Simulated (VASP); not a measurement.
Input of a VASP 6.6.1 run:

The input INCAR:

```
SYSTEM = Mn
PREC     = Accurate       ! precision mode
ENCUT    = 520            ! plane-wave cutoff, eV
EDIFF    = 1E-7           ! SCF threshold, eV
ISMEAR   = 0              ! smearing method
SIGMA    = 0.15           ! smearing width, eV
LREAL    = .FALSE.        ! projectors in reciprocal space
LASPH    = .TRUE.         ! aspherical terms in the spheres
NELM     = 80             ! most SCF steps
ALGO     = Fast           ! electronic algorithm
ISIF     = 2              ! what is computed and relaxed
LWAVE    = .FALSE.        ! write WAVECAR
LCHARG   = .FALSE.        ! write CHGCAR
GGA      = PS             ! functional
NBANDS   = 20             ! bands
```

KPOINTS

```
regular mesh
0
G
  21 21 12
  0 0 0
```

POSCAR

```
Mn
1.0
    2.4836457705      0.0000000000      0.0000000000
   -1.2418228852      2.1509003313      0.0000000000
    0.0000000000      0.0000000000      3.9658020750
Mn
2
Direct
    0.6666666667      0.3333333333      0.7500000000
    0.3333333333      0.6666666667      0.2500000000
```

Potentials or basis: VASP PAW PBE potentials, release 64 (Mn_pv).

Launch:

```bash
$ cat potpaw_PBE.64/Mn_pv/POTCAR > POTCAR
$ mpirun -np 1 vasp_std > vasp.out
```

(1) Estimate the band gap on the k mesh.

(2) What does it give for the pressure?

Results:

(1) zero (band 13 reaches 11.40 eV, above the bottom of band 14 at 9.32 eV).

(2) -7.6 GPa.

Caveat: the cell differs from its parent crystal (strain +0.000 along x and y, -0.015 along z); the PAW data sets were made with another functional, which shifts forces and pressure a little; the run has no spin polarisation.

Cost: the PBEsol single point behind this (2 atoms in its input) took 2.4 min on one MPI rank of Intel Xeon Platinum 8375C (Ice Lake). The host was shared with other jobs.
